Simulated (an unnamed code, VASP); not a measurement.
**One calculation of Sn, two programs**

The input POSCAR:

```
Sn
1.0
    0.0000000000      3.6853407124      2.6055358837
    3.6853407124      0.0000000000      2.6055358837
    3.6853407124      3.6853407124      0.0000000000
Sn
2
Direct
    0.5000000000      0.5000000000      0.5000000000
    0.7500000000      0.7500000000      0.7500000000
```

File INCAR.step1:

```
PREC     = Accurate       # precision mode
ENCUT    = 520            # plane-wave cutoff, eV
ISMEAR   = 0              # smearing method
SIGMA    = 0.15           # smearing width, eV
LREAL    = False          # projectors in reciprocal space
LASPH    = True           # aspherical terms in the spheres
NELM     = 80             # most SCF steps
NBANDS   = 21             # bands
GGA      = PE             # functional
ALGO     = Normal         # electronic algorithm
EDIFF    = 1E-4           # SCF threshold, eV
LWAVE    = True           # write WAVECAR
LCHARG   = False          # write CHGCAR
```

Contents of INCAR.step2:

```
PREC     = Accurate       # precision mode
ENCUT    = 520            # plane-wave cutoff, eV
EDIFF    = 1E-7           # SCF threshold, eV
ISMEAR   = 0              # smearing method
SIGMA    = 0.15           # smearing width, eV
LREAL    = False          # projectors in reciprocal space
LASPH    = True           # aspherical terms in the spheres
NELM     = 80             # most SCF steps
ALGO     = Normal         # electronic algorithm
ISIF     = 2              # what is computed and relaxed
LWAVE    = False          # write WAVECAR
LCHARG   = False          # write CHGCAR
METAGGA  = R2SCAN         # meta-GGA
LMIXTAU  = True         
NBANDS   = 21             # bands
ISTART   = 1
```

KPOINTS

```
Automatic mesh
0
Gamma
  18 18 18
```

Input for the unnamed code:

```yaml
crystal:
  lattice:
    - [0.0, 3.6853407124, 2.6055358837]
    - [3.6853407124, 0.0, 2.6055358837]
    - [3.6853407124, 3.6853407124, 0.0]
  atoms:
    - { symbol: Sn, position: [0.5, 0.5, 0.5] }
    - { symbol: Sn, position: [0.75, 0.75, 0.75] }
basis:
  ecutwfc: 500
kpoints:
  mp_grid: { grid: [18, 18, 18] }
hamiltonian:
  xc: r2scan
scf:
  occupations: { method: gaussian, width: 0.15 }
output:
  forces: true
  stress: true
  eigenvalues: true
```

Alike in both runs: task single point; functional r2SCAN; k mesh 18 × 18 × 18; occupations gaussian, width 0.15 eV; no spin polarisation.

|  | VASP | unnamed code |
| --- | --- | --- |
| version | VASP 6.6.1 | unnamed code |
| potentials or method | VASP PAW PBE potentials, release 64 (Sn_d) | scalar-relativistic, plane waves, PAW |
| plane-wave cutoff (eV) | 520 | 500 |
| valence electrons in the cell | 28 | 28 |

```csv
,VASP,unnamed code,unnamed code less VASP
gap on the k mesh at the Fermi level (eV),none,none,-
pressure (GPa),-1.5,-1.5,+0.04
"traceless stress, the component that is largest in VASP (GPa)",3.10,3.11,+0.009
```

VASP's potentials were made for PBE, not for r2SCAN. A gap of «none» marks a metal or a gap that the smearing closes.

Cost of the runs:

- unnamed code: 68 s of wall time on 1 thread of an Intel Xeon Platinum 8375C (Ice Lake), started by `dft run input.yaml --threads 1 --pin off --max-ram 2560MiB --backend cpu --events-out ev --progress --plain --runs-dir out`.

Each run was timed once on a host shared with other jobs, which can slow it. A time includes anything else that the run computed. The unnamed code was a development build.
